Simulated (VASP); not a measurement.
# BAs (F-43m) in VASP: further runs, part 2 of 2

VASP 6.6.1. Earlier steps stand in the parts before.

### Step 3. Relaxation of cell and atoms, PBE, target pressure -1 GPa, at which the enthalpy is minimised

This run uses another cell than the first one, of 13.90 Å³/atom.

Input file INCAR:

```
SYSTEM = BAs
PREC     = Accurate       ! precision mode
ENCUT    = 500            ! plane-wave cutoff, eV
EDIFF    = 1E-7           ! SCF threshold, eV
ISMEAR   = 0              ! smearing method
SIGMA    = 0.01           ! smearing width, eV
LREAL    = .FALSE.        ! projectors in reciprocal space
LASPH    = .TRUE.         ! aspherical terms in the spheres
NELM     = 120            ! most SCF steps
ALGO     = Normal         ! electronic algorithm
ISIF     = 3              ! what is computed and relaxed
LWAVE    = .FALSE.        ! write WAVECAR
LCHARG   = .FALSE.        ! write CHGCAR
GGA      = PE             ! functional
IBRION   = 2              ! ionic algorithm
NSW      = 80             ! ionic steps
EDIFFG   = -0.001         ! ionic threshold
PSTRESS  = -10.0        
GGA_COMPAT= .FALSE.      
NELMIN   = 4
```

Input file KPOINTS:

```
Automatic mesh
0
G
  10 10 10
  0 0 0
```

Input file POSCAR:

```
BAs
1.0
    0.0000000000      2.4046443039      2.4046443039
    2.4046443039      0.0000000000      2.4046443039
    2.4046443039      2.4046443039      0.0000000000
B As
1 1
Direct
    0.0000000000      0.0000000000      0.0000000000
    0.7500000000      0.7500000000      0.7500000000
```

Potentials or basis: VASP PAW PBE potentials, release 64 (B, As).

On the command line:

```bash
$ cat potpaw_PBE.64/B/POTCAR potpaw_PBE.64/As/POTCAR > POTCAR
$ mpirun -np 1 vasp_std > vasp.out
```

OUTCAR:

```text
SYSTEM = BAs
   PREC = Accurate
   ENCUT = 500
   EDIFF = 1E-7
   ISMEAR = 0
   LREAL = .FALSE.
   LASPH = .TRUE.
   NELM = 120
   ISIF = 3
   GGA = PE
   IBRION = 2
   NSW = 80
   EDIFFG = -0.001
   PSTRESS = -10.0
   NELMIN = 4

 ion  position               nearest neighbor table
   1  0.000  0.000  0.000-   2 2.08   2 2.08   2 2.08   2 2.08
   2  0.750  0.750  0.750-   1 2.08   1 2.08   1 2.08   1 2.08

  LATTYP: Found a face centered cubic cell.
 ALAT       =     4.8092886078

  Lattice vectors:

 A1 = (   0.0000000000,   2.4046443039,   2.4046443039)
 A2 = (   2.4046443039,   0.0000000000,   2.4046443039)
 A3 = (   2.4046443039,   2.4046443039,   0.0000000000)

Analysis of symmetry for initial positions (statically):
=====================================================================
 Subroutine PRICEL returns:
 Original cell was already a primitive cell.

 Routine SETGRP: Setting up the symmetry group for a
 face centered cubic supercell.

 Subroutine GETGRP returns: Found 24 space group operations
 (whereof 24 operations were pure point group operations)
 out of a pool of 48 trial point group operations.

The static configuration has the point symmetry T_d .

Analysis of symmetry for dynamics (positions and initial velocities):
=====================================================================
 Subroutine PRICEL returns:
 Original cell was already a primitive cell.

 Routine SETGRP: Setting up the symmetry group for a
 face centered cubic supercell.

 Subroutine GETGRP returns: Found 24 space group operations
 (whereof 24 operations were pure point group operations)
 out of a pool of 48 trial point group operations.

The dynamic configuration has the point symmetry T_d .

 Subroutine INISYM returns: Found 24 space group operations
 (whereof 24 operations are pure point group operations),
 and found     1 'primitive' translations

----------------------------------------------------------------------------------------

                                     Primitive cell

  volume of cell :      27.8088

  direct lattice vectors                    reciprocal lattice vectors
     0.000000000  2.404644304  2.404644304    -0.207930961  0.207930961  0.207930961
     2.404644304  0.000000000  2.404644304     0.207930961 -0.207930961  0.207930961
     2.404644304  2.404644304  0.000000000     0.207930961  0.207930961 -0.207930961

  length of vectors
     3.400680587  3.400680587  3.400680587     0.360146988  0.360146988  0.360146988

  position of ions in fractional coordinates (direct lattice)
     0.000000000  0.000000000  0.000000000
     0.750000000  0.750000000  0.750000000

  ion indices of the primitive-cell ions
   primitive index   ion index
                 1           1
                 2           2

----------------------------------------------------------------------------------------

 KPOINTS: Automatic mesh

[... 47 lines left out ...]
  0.400000  0.300000  0.000000     24.000000
 [... further k-points ...]
   k-points           NKPTS =     47   k-points in BZ     NKDIM =     47   number of bands    NBANDS=      8
   number of dos      NEDOS =    301   number of ions     NIONS =      2
   total plane-waves  NPLWV =  21952
   dimension x,y,z NGX =    28 NGY =   28 NGZ =   28
   dimension x,y,z NGXF=    56 NGYF=   56 NGZF=   56
   ions per type =               1   1
   NGX,Y,Z   is equivalent  to a cutoff of  13.69, 13.69, 13.69 a.u.
   NGXF,Y,Z  is equivalent  to a cutoff of  27.38, 27.38, 27.38 a.u.
 SYSTEM =  BAs
   PREC   = accura    normal or accurate (medium, high low for compatibility)
   ISTART =      0    job   : 0-new  1-cont  2-samecut
   ICHARG =      2    charge: 1-file 2-atom 10-const
   ISPIN  =      1    spin polarized calculation?
   LNONCOLLINEAR =      F non collinear calculations
   LSORBIT =      F    spin-orbit coupling
   LASPH  =      T    aspherical Exc in radial PAW
   ENCUT  =  500.0 eV  36.75 Ry    6.06 a.u.   6.20  6.20  6.20*2*pi/ulx,y,z
   NELM   =    120;   NELMIN=  4; NELMDL= -5     # of ELM steps
   EDIFF  = 0.1E-06   stopping-criterion for ELM
   LREAL  =      F    real-space projection
   EDIFFG = -.1E-02   stopping-criterion for IOM
   NSW    =     80    number of steps for IOM
   IBRION =      2    ionic relax: 0-MD 1-quasi-New 2-CG
   NFREE  =      1    steps in history (QN), initial steepest desc. (CG)
   ISIF   =      3    stress and relaxation
   ISYM   =      2    0-nonsym 1-usesym 2-fastsym
   POTIM  = 0.5000    time-step for ionic-motion
   TEBEG  =    0.0;   TEEND  =   0.0 temperature during run
   PSTRESS=  -10.0 pullay stress
   NELECT =       8.0000    total number of electrons
   NUPDOWN=      -1.0000    fix difference up-down
   EMIN   =  10.00;   EMAX   =-10.00  energy-range for DOS
   EFERMI =   0.00;   METHOD = LEGACY
   ISMEAR =     0;   SIGMA  =   0.01  broadening in eV -4-tet -1-fermi 0-gaus
   EFERMI_NEDOS =   21; number of points for ismear=-14 and -15
   IALGO  =     38    algorithm
   IMIX   =      4    mixing-type and parameters
     AMIX     =   0.40;   BMIX     =  1.00
     AMIX_MAG =   1.60;   BMIX_MAG =  1.00
  volume/ion in A,a.u.               =      13.90        93.83
  Fermi-wavevector in a.u.,A,eV,Ry     =   1.080714  2.042253 15.890817  1.167942
  Thomas-Fermi vector in A             =   2.216712
   LORBIT       =      0    0 simple, 1 ext, 2 COOP (PROOUT), +10 PAW based schemes
   GGA     = PE    functional components
   LHFCALC =     F    Hartree Fock is set to
   AEXX    =    0.0000 exact exchange contribution
   IVDW    =     0    specifies the selected vdW correction
   LEPSILON=     F    determine dielectric tensor
   LRPA    =     F    only Hartree local field effects (RPA)
 conjugate gradient relaxation of ions
 non-spin polarized calculation
 Gauss-broadening in eV      SIGMA  =   0.01
  energy-cutoff  :      500.00
  volume of cell :       27.81
 maximum number of plane-waves:       725
 NGX is ok and might be reduce to    28

--------------------------------------- Ionic step        1  -------------------------------------------

 number of electron       8.0000000 magnetization

 Free energy of the ion-electron system (eV)
  ---------------------------------------------------
  ext. energy  EPLUGINS =         0.00000000
  ---------------------------------------------------
  free energy    TOTEN  =       -11.41316601 eV

  energy without entropy =      -11.41316601  energy(sigma->0) =      -11.41316601

------------------------ aborting loop because EDIFF is reached ----------------------------------------

  FORCE on cell =-STRESS in cart. coord.  units (eV):
  Direction    XX          YY          ZZ          XY          YZ          ZX
  --------------------------------------------------------------------------------------
  -------------------------------------------------------------------------------------
  Total        0.1046557      0.1046557      0.1046557     -0.0000000     -0.0000000      0.0000000
  in kB        6.0296322      6.0296322      6.0296322     -0.0000000     -0.0000000      0.0000000
  external PRESSURE =      16.0296322 kB  Pullay stress =     -10.0000000 kB
[... 63 lines left out ...]
--------------------------------------- Ionic step        3  -------------------------------------------

 number of electron       8.0000000 magnetization

 Free energy of the ion-electron system (eV)
  ---------------------------------------------------
  ext. energy  EPLUGINS =         0.00000000
  ---------------------------------------------------
  free energy    TOTEN  =       -11.41272179 eV

  energy without entropy =      -11.41272179  energy(sigma->0) =      -11.41272179

 E-fermi :   5.8625     XC(G=0): -10.4445

 val. band max:        5.7738190611   @ k =   0.0000   0.0000   0.0000
 cond. band min:       6.9823139311   @ k =   0.4000   0.4000   0.0000
 fundamental gap:      1.2084948700
 Fermi energy:         5.8625207262

 k-point     1 :       0.0000    0.0000    0.0000
  band No.  band energies     occupation
      1      -9.3362      2.00000
      2       5.7738      2.00000
      3       5.7738      2.00000
      4       5.7738      2.00000
      5       9.0104      0.00000
      6       9.0104      0.00000
      7       9.0104      0.00000
      8      10.0528      0.00000
[... 243 lines left out ...]
 k-point    24 :       0.4000    0.3000    0.0000
  band No.  band energies     occupation
      1      -6.7802      2.00000
      2      -0.5980      2.00000
      3       1.9306      2.00000
      4       2.4039      2.00000
      5       7.4866      0.00000
      6       9.1565      0.00000
      7      14.3818      0.00000
      8      14.6313      0.00000

 [... further k-points ...]

------------------------ aborting loop because EDIFF is reached ----------------------------------------

  FORCE on cell =-STRESS in cart. coord.  units (eV):
  Direction    XX          YY          ZZ          XY          YZ          ZX
  --------------------------------------------------------------------------------------
  -------------------------------------------------------------------------------------
  Total       -0.1739738     -0.1739738     -0.1739738     -0.0000000     -0.0000000     -0.0000000
  in kB       -9.9021747     -9.9021747     -9.9021747     -0.0000000     -0.0000000     -0.0000000
  external PRESSURE =       0.0978253 kB  Pullay stress =     -10.0000000 kB
[... 21 lines left out ...]
  energy  without entropy=      -11.4127217877  energy(sigma->0) =      -11.41272179

  enthalpy is  TOTEN    =       -11.5884143394 eV   P V=       -0.1756925517

 reached required accuracy - stopping structural energy minimisation
```

Wall time 21 s (1 thread of AMD EPYC 7R13 (Zen 3), shared host); peak memory 0.13 GiB.

Results:

| Property | Result |
| --- | --- |
| Free energy | -11.4127 eV |
| Relaxed volume | 14.07 Å³/atom |
| Relaxed cell | a = 3.414 Å, b = 3.414 Å, c = 3.414 Å, α = 60.00°, β = 60.00°, γ = 60.00° |
| Space group after relaxing (to 0.1 Å) | F-43m (No. 216) |
| Energy change on relaxing (the run minimises the enthalpy) | +0.2 meV/atom |
| Ionic steps | 3 |
| Pressure after relaxing | -1.0 GPa |
| Band gap on the k mesh | 1.21 eV (least direct gap 3.24 eV) |

Step by step:
| step | energy change (eV) | largest force (eV/Å) | pressure (GPa) | volume (Å³) |
| --- | --- | --- | --- | --- |
| 1 | 0.0000 | 0.0000 | 0.60 | 27.81 |
| 2 | 0.0025 | 0.0000 | -1.98 | 28.37 |
| 3 | 0.0004 | 0.0000 | -0.99 | 28.15 |

Final structure:
```cif
data_structure
_symmetry_space_group_name_H-M 'P 1'
_symmetry_Int_Tables_number 1
_cell_length_a 3.4145
_cell_length_b 3.4145
_cell_length_c 3.4145
_cell_angle_alpha 60.000
_cell_angle_beta 60.000
_cell_angle_gamma 60.000
_cell_volume 28.15
loop_
_atom_site_label
_atom_site_type_symbol
_atom_site_fract_x
_atom_site_fract_y
_atom_site_fract_z
_atom_site_occupancy
B1 B 0.00000 0.00000 0.00000 1
As1 As 0.75000 0.75000 0.75000 1
```

Caveat: the cell is relaxed towards a set pressure, so the run minimises the enthalpy, not the energy. A k mesh can miss the band edges.
